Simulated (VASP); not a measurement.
Wanted: the native input for a VASP 6.6.1 run.

```yaml
Task: electric field gradients
Functional: PBEsol
Potentials_or_basis: VASP PAW PBE potentials, release 64 (Hf_pv)
Cutoff: 400 eV
k_mesh: 16 × 16 × 16
Occupations: fermi-dirac, width 0.08 eV
Spin: no spin polarisation
Dipole_correction: no
Further_INCAR_settings: ALGO = Normal; EDIFF = 1e-08; NBANDS = 11
```

The structure of Hf lies in POSCAR:

```
Hf
1.0
   -1.8050000000      1.8050000000      1.7689000000
    1.8050000000     -1.8050000000      1.7689000000
    1.8050000000      1.8050000000     -1.7689000000
Hf
1
Direct
    0.0000000000      0.0000000000      0.0000000000
```

This cell differs from its parent crystal: zz strain of -2 %.

These files were run (other wordings do the same):

INCAR

```
SYSTEM = Hf
PREC = Accurate
ENCUT = 400
EDIFF = 1E-8
ISMEAR = -1
SIGMA = 0.08
LREAL = .FALSE.
LASPH = .TRUE.
NELM = 120
ALGO = Normal
ISIF = 2
LWAVE = .FALSE.
LCHARG = .FALSE.
GGA = PS
LEFG = .TRUE.
NBANDS = 11
GGA_COMPAT = .FALSE.
```

KPOINTS

```
Automatic mesh
0
G
  16 16 16
  0 0 0
```

Potentials or basis: VASP PAW PBE potentials, release 64 (Hf_pv).

Launch:

```sh
$ cat potpaw_PBE.64/Hf_pv/POTCAR > POTCAR
$ mpirun -np 1 vasp_std > vasp.out
```

Results of the run:

The pressure is -7.7 GPa, the band gap on the k mesh is zero (bands 5 and 6 overlap by 2.21 eV) and the largest electric field gradient by atom is Hf +0.6 V/Å².

Caveat: the cell differs from its parent crystal (zz strain of -2 %); the cell stands under tension; without QUAD_EFG the Cq values of the log hold for a quadrupole moment of 1 mb, not for the nuclei; the PAW data sets were made with another functional, which shifts forces and pressure a little; spin-orbit coupling is left out, which moves the levels of the heavy elements.

It took 38 s on 1 thread of Intel Xeon 8481C (shared host), peak memory 0.17 GiB.
